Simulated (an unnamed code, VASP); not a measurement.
Two plane-wave programs on CuAuSBr

Contents of INCAR:

```
SYSTEM = CuAuSBr
  PREC = Accurate
  ENCUT = 600
  EDIFF = 1E-6
  ISMEAR = -1
  SIGMA = 0.1
  LREAL = .FALSE.
  LASPH = .TRUE.
  NELM = 200
  ALGO = Normal
  ISIF = 2
  LWAVE = .FALSE.
  LCHARG = .FALSE.
  ISPIN = 2
  MAGMOM = 0 0 0 0 0 0 0 0 0 0 0 0 1 1 1 1
  LORBIT = 11
  LMAXMIX = 4
  GGA = PE
  NBANDS = 88
  GGA_COMPAT = .FALSE.
  KPAR = 4
```

Contents of KPOINTS:

```
Automatic mesh
0
G
  2 3 5
  0 0 0
```

Contents of POSCAR:

```
CuAuSBr
1.0
    9.8526710000      0.0000000000      0.0000000000
    0.0000000000      9.0403760000      0.0000000000
    0.0000000000      0.0000000000      4.0733860000
Au Br S Cu
4 4 4 4
Direct
    0.2500000000      0.2234700000      0.5000000000
    0.7500000000      0.7765300000      0.5000000000
    0.5000000000      0.5000000000      0.5000000000
    0.0000000000      0.5000000000      0.5000000000
    0.2500000000      0.9779000000      0.0000000000
    0.7500000000      0.0221000000      0.0000000000
    0.2500000000      0.5371000000      0.0000000000
    0.7500000000      0.4629000000      0.0000000000
    0.4852000000      0.2428000000      0.5000000000
    0.5148000000      0.7572000000      0.5000000000
    0.9852000000      0.7572000000      0.5000000000
    0.0148000000      0.2428000000      0.5000000000
    0.5758000000      0.2064000000      0.0000000000
    0.4242000000      0.7936000000      0.0000000000
    0.0758000000      0.7936000000      0.0000000000
    0.9242000000      0.2064000000      0.0000000000
```

Input for the unnamed code:

```yaml
crystal:
  lattice:
    - [9.852671, 0.0, 0.0]
    - [0.0, 9.040376, 0.0]
    - [0.0, 0.0, 4.073386]
  atoms:
    - { symbol: Au, position: [0.25, 0.22347, 0.5] }
    - { symbol: Au, position: [0.75, 0.77653, 0.5] }
    - { symbol: Br, position: [0.25, 0.9779, 0.0] }
    - { symbol: Br, position: [0.75, 0.0221, 0.0] }
    - { symbol: Au, position: [0.5, 0.5, 0.5] }
    - { symbol: Au, position: [0.0, 0.5, 0.5] }
    - { symbol: S, position: [0.4852, 0.2428, 0.5] }
    - { symbol: S, position: [0.5148, 0.7572, 0.5] }
    - { symbol: S, position: [0.9852, 0.7572, 0.5] }
    - { symbol: S, position: [0.0148, 0.2428, 0.5] }
    - { symbol: Br, position: [0.25, 0.5371, 0.0] }
    - { symbol: Br, position: [0.75, 0.4629, 0.0] }
    - { symbol: Cu, position: [0.5758, 0.2064, 0.0], spin: 1.0 }
    - { symbol: Cu, position: [0.4242, 0.7936, 0.0], spin: 1.0 }
    - { symbol: Cu, position: [0.0758, 0.7936, 0.0], spin: 1.0 }
    - { symbol: Cu, position: [0.9242, 0.2064, 0.0], spin: 1.0 }
kpoints:
  mp_grid: { grid: [2, 3, 5], shift: [0, 0, 0] }
magnetization:
  spin_polarized: true
scf:
  occupations: { method: fermi_dirac }
  lower_state_search: "off"
  max_iter: 200
hamiltonian:
  pseudopotentials: { kind: paw }
  xc: pbe
basis:
  ecutwfc: 420
  fft_grid_basis: typed
output:
  forces: true
  stress: true
  eigenvalues: true
  populations: true
  elf: true
  write_potential: true
  volumetric_format: npy
  dos:
    e_range: [-12, 8]
    de: 0.05
    projected: { site_lists: { Au: [Au], Br: [Br], Cu: [Cu], S: [S] } }
checkpoint:
  read: saved_state
```

Alike in both runs: task single point; functional PBE; k mesh 2 × 3 × 5; collinear spin.

|  | VASP | unnamed code |
| --- | --- | --- |
| version | VASP 6.6.1 | unnamed code |
| potentials or method | VASP PAW PBE potentials, release 64 (Au, Br, S, Cu) | PAW plane waves |
| plane-wave cutoff (eV) | 600 | 420 |
| occupations | fermi-dirac, width 0.1 eV | fermi-dirac |
| valence electrons in the cell | 140 | 204 |

```csv
,VASP,unnamed code,unnamed code less VASP
pressure (GPa),1.1,1.1,+0.01
rms of the force components (eV/Å),0.074,0.077,+0.0025
net moment per atom (μB),0.00,0.00,0.000
```

VASP's potentials hold 140 valence electrons a cell and the unnamed code's 204, so a difference there can come from the potentials and not from the codes. The unnamed code's warnings: seeded moment not kept.

Spin-orbit coupling is off throughout.
